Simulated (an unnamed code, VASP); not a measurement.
**Y2Hf3O9 in VASP and in the unnamed code**

```
CELL_PARAMETERS angstrom
-5.19238 0.13541 0.00725
-2.73522 5.19995 2.47395
-2.65665 2.73187 -5.13311
ATOMIC_POSITIONS crystal
O 0.68389 0.27194 0.89770
O 0.83572 0.76057 0.07873
O 0.38568 0.90033 0.73742
O 0.07047 0.10294 0.28452
O 0.00944 0.78761 0.61123
O 0.52843 0.12296 0.33211
O 0.13857 0.33449 0.87599
O 0.73434 0.52075 0.50668
O 0.37981 0.67780 0.13770
Y 0.63419 0.16373 0.61358
Y 0.18444 0.41559 0.17766
Hf 0.99420 0.02065 0.03495
Hf 0.75635 0.59789 0.81810
Hf 0.42451 0.82751 0.39460
```

Alike in both runs: task single point; functional PBEsol; k mesh 4 × 4 × 4; occupations gaussian, width 0.02 eV; no spin polarisation.

|  | VASP | unnamed code |
| --- | --- | --- |
| version | VASP 6.6.1 | unnamed code |
| potentials or method | VASP PAW PBE potentials, release 64 (O, Y_sv, Hf_pv) | scalar-relativistic, plane waves, PAW |
| plane-wave cutoff (eV) | 600 | 420 |
| valence electrons in the cell | 106 | 154 |

The unnamed code gave:

```
gap on the k mesh at the Fermi level (eV)                     : 4.21
least direct gap on the mesh (eV)                             : 4.27
pressure (GPa)                                                : 0.0
traceless stress, the component that is largest in VASP (GPa) : 0.00
rms of the force components (eV/Å)                            : 0.010
```

Estimate VASP's values.

gap on the k mesh at the Fermi level (eV): 4.20; least direct gap on the mesh (eV): 4.26; pressure (GPa): -2.0; traceless stress, the component that is largest in VASP (GPa): -0.09; rms of the force components (eV/Å): 0.058.

VASP's potentials were made for PBE, not for PBEsol. Atom by atom the forces differ by 0.055 eV/Å (rms over components). The functional is the same, so the differences come from potentials, cutoffs and numerics. VASP's potentials hold 106 valence electrons a cell and the unnamed code's 154, so a difference there can come from the potentials and not from the codes.

Neither program's run includes spin-orbit coupling.

Run times:

- unnamed code: 20 s of wall time on 4 threads of an Intel Xeon Platinum 8375C (Ice Lake), started by `dft run input.yaml --threads 4 --pin off --max-ram 9216MiB --backend cpu --events-out ev --progress --plain --runs-dir out`.

Each run was timed once on a shared host, so it is rough. A run may also have computed things that aren't shown. The unnamed code was a development build. These times show the scale of the cost.
